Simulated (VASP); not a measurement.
A run of VASP 6.6.1 is set up as follows.

File POSCAR:

```
AgI
1.0
    4.6728181489      0.0000000000      0.0000000000
   -2.3364090744      4.0467792242      0.0000000000
    0.0000000000      0.0000000000      7.5539123025
Ag I
2 2
Direct
    0.6666666667      0.3333333333      0.6259992881
    0.3333333333      0.6666666667      0.1259992881
    0.6666666667      0.3333333333      0.0040007119
    0.3333333333      0.6666666667      0.5040007119
```

INCAR.step1

```
PREC = Accurate
ENCUT = 550
ISMEAR = 0
SIGMA = 0.01
LREAL = F
LASPH = T
NELM = 120
NBANDS = 26
GGA = PE
ALGO = Normal
EDIFF = 1E-5
LWAVE = T
LCHARG = F
GGA_COMPAT = F
```

The input INCAR.step2:

```
PREC = Accurate
ENCUT = 550
EDIFF = 1E-6
ISMEAR = 0
SIGMA = 0.01
LREAL = F
LASPH = T
NELM = 120
ALGO = Normal
ISIF = 2
LWAVE = F
LCHARG = F
METAGGA = R2SCAN
LMIXTAU = T
NBANDS = 26
ISTART = 1
GGA_COMPAT = F
```

Contents of KPOINTS:

```
regular mesh
0
Gamma
  6 6 4
```

Potentials or basis: VASP PAW PBE potentials, release 64 (Ag, I).

The run is started by

```console
$ cat potpaw_PBE.64/Ag/POTCAR potpaw_PBE.64/I/POTCAR > POTCAR
$ cp INCAR.step1 INCAR
$ mpirun -np 1 vasp_std > vasp.out
$ cp INCAR.step2 INCAR
$ mpirun -np 1 vasp_std > vasp.out
```

**Question.** Estimate the band gap on the k mesh.

**Answer.** 1.84 eV.

**Question.** Predict the pressure.

**Answer.** -0.2 GPa.

Stress tensor (GPa, compression positive):
```
-0.27  0.00  0.00
 0.00 -0.27  0.00
 0.00  0.00 -0.10
```

Caveat: the cell differs from its parent crystal (in-plane strain +0.005, then relaxed in part); the PAW data sets were made with another functional, which shifts forces and pressure a little; spin-orbit coupling is left out, which moves the levels of the heavy elements.

Run time: the r2SCAN single point behind this (4 atoms in its input) took 8 min of wall time on one MPI rank of virtual AMD Turin. The host was shared, so the time is rough.
